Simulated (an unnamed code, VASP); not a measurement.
**One calculation of Y, two programs**

The input INCAR:

```
SYSTEM = Y
PREC = Accurate
ENCUT = 520
EDIFF = 1E-6
ISMEAR = 0
SIGMA = 0.15
LREAL = .FALSE.
LASPH = .TRUE.
NELM = 80
ALGO = Fast
ISIF = 2
LWAVE = .FALSE.
LCHARG = .FALSE.
GGA = PS
NBANDS = 18
```

Contents of KPOINTS:

```
Automatic mesh
0
G
  18 18 8
  0 0 0
```

POSCAR

```
Y
1.0
    3.6514992371      0.0000000000      0.0000000000
   -1.8257496185      3.1622911012      0.0118585916
    0.0000000000      0.0215527500      5.7474000000
Y
2
Direct
    0.3333333333      0.6666666667      0.2500000000
    0.6666666667      0.3333333333      0.7500000000
```

Input for the unnamed code:

```yaml
crystal:
  lattice:
    - [3.6514992371, 0.0, 0.0]
    - [-1.8257496185, 3.1622911012, 0.0118585916]
    - [0.0, 0.02155275, 5.7474]
  atoms:
    - { symbol: "Y", position: [0.3333333333, 0.6666666667, 0.25] }
    - { symbol: "Y", position: [0.6666666667, 0.3333333333, 0.75] }
basis:
  ecutwfc: 420
kpoints:
  mp_grid: { grid: [18, 18, 8] }
hamiltonian:
  xc: pbesol
scf:
  occupations: { method: gaussian, width: 0.15 }
output:
  forces: true
  stress: true
  eigenvalues: true
```

Change from the starting cell: strain +0.0075 x Voigt [0, 0, 0, 1, 0, 0], atoms carried along.

Alike in both runs: task single point; functional PBEsol; k mesh 18 × 18 × 8; occupations gaussian, width 0.15 eV; no spin polarisation.

|  | VASP | unnamed code |
| --- | --- | --- |
| version | VASP 6.6.1 | unnamed code |
| potentials or method | VASP PAW PBE potentials, release 64 (Y_sv) | scalar-relativistic, plane waves, PAW |
| plane-wave cutoff (eV) | 520 | 420 |
| valence electrons in the cell | 22 | 22 |

|  | VASP | unnamed code | unnamed code less VASP |
| --- | --- | --- | --- |
| gap on the k mesh at the Fermi level (eV) | none | none | - |
| pressure (GPa) | -2.4 | -2.3 | +0.10 |
| traceless stress, the component that is largest in VASP (GPa) | -0.48 | -0.49 | -0.003 |

VASP's potentials were made for PBE, not for PBEsol. A gap of «none» marks a metal or a gap that the smearing closes. With one functional, cell and mesh, what is left measures potentials, basis and numerics.

Time and hardware:

- unnamed code: 27 s of wall time on 1 thread of an Arm Neoverse V1, started by `dft run input.yaml --threads 1 --pin off --max-ram 2560MiB --backend cpu --events-out ev --progress --plain --runs-dir out`.

Each time is that of a single run on a host shared with other jobs, which can slow it. A time includes anything else that the run computed. The unnamed code was a development build.
